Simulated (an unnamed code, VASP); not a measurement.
## Two plane-wave programs on CsH

```xyz
2
Lattice="0.0598 3.1880 3.1880 3.2478 0.0000 3.2478 3.1880 3.1880 0.0598" Properties=species:S:1:pos:R:3 pbc="T T T"
Cs    0.0000    0.0000    0.0000
H     3.2478    3.1880    3.2478
```

Change from the starting cell: strain +0.0375 x Voigt [0, 0, 0, 0, 1, 0], atoms carried along.

Alike in both runs: task single point; functional r2SCAN; k mesh 6 × 6 × 6; occupations gaussian, width 0.05 eV; no spin polarisation.

|  | VASP | unnamed code |
| --- | --- | --- |
| version | VASP 6.6.1 | unnamed code |
| potentials or method | VASP PAW PBE potentials, release 64 (Cs_sv, H) | scalar-relativistic, plane waves, PAW |
| plane-wave cutoff (eV) | 520 | 500 |
| valence electrons in the cell | 10 | 10 |

```csv
,VASP,unnamed code,unnamed code less VASP
gap on the k mesh at the Fermi level (eV),2.65,2.67,+0.018
least direct gap on the mesh (eV),2.66,2.67,+0.017
pressure (GPa),0.0,0.0,-0.03
"traceless stress, the component that is largest in VASP (GPa)",-0.17,-0.17,0.000
```

VASP's potentials were made for PBE, not for r2SCAN.

Spin-orbit coupling is off throughout.

Time and hardware:

- unnamed code: 6.1 s of wall time on 1 thread of an Arm Neoverse V1, started by `dft run input.yaml --threads 1 --pin off --max-ram 2560MiB --backend cpu --events-out ev --progress --plain --runs-dir out`.

Each time is that of a single run on a shared host, so it is rough. A time includes anything else that the run computed. The unnamed code was a development build.
